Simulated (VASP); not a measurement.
Here is a VASP 6.6.1 calculation.

File INCAR:

```
ALGO     = Normal         # electronic algorithm
EDIFF    = 1E-6           # SCF threshold, eV
ENCUT    = 520            # plane-wave cutoff, eV
GGA      = PE             # functional
ISIF     = 2              # what is computed and relaxed
ISMEAR   = -1             # smearing method
LASPH    = T              # aspherical terms in the spheres
LCHARG   = F              # write CHGCAR
LREAL    = F              # projectors in reciprocal space
LWAVE    = F              # write WAVECAR
NBANDS   = 35             # bands
NELM     = 100            # most SCF steps
PREC     = Accurate       # precision mode
SIGMA    = 0.02           # smearing width, eV
```

The input KPOINTS:

```
k-points
0
Gamma
  8 8 8
```

File POSCAR:

```
Al2O3
1.0
    2.3802500000      1.3742379782      4.2019106667
   -2.3802500000      1.3742379782      4.2019106667
    0.0000000000     -2.7484759565      4.2019106667
Al O
4 6
Direct
    0.3530493522      0.3530493522      0.3530493522
    0.1469506478      0.1469506478      0.1469506478
    0.6469506478      0.6469506478      0.6469506478
    0.8530493522      0.8530493522      0.8530493522
    0.5558633608      0.9441366392      0.2500000000
    0.2500000000      0.5558633608      0.9441366392
    0.9441366392      0.2500000000      0.5558633608
    0.4441366392      0.0558633608      0.7500000000
    0.7500000000      0.4441366392      0.0558633608
    0.0558633608      0.7500000000      0.4441366392
```

Potentials or basis: VASP PAW PBE potentials, release 64 (Al, O).

Launch:

```bash
$ cat potpaw_PBE.64/Al/POTCAR potpaw_PBE.64/O/POTCAR > POTCAR
$ mpirun -np 1 vasp_std > vasp.out
```

(1) What does it give for the band gap on the k mesh?

(2) Estimate the largest force.

Results:

(1) 6.32 eV.

(2) 0.014 eV/Å.

Caveat: the cell differs from its parent crystal (z stretched by -3 %, then relaxed in part).

Cost: the PBE single point behind this (10 atoms in its input) needed 89 s on one MPI rank of Intel Xeon 6975P-C (Granite Rapids). The host was shared with other jobs.
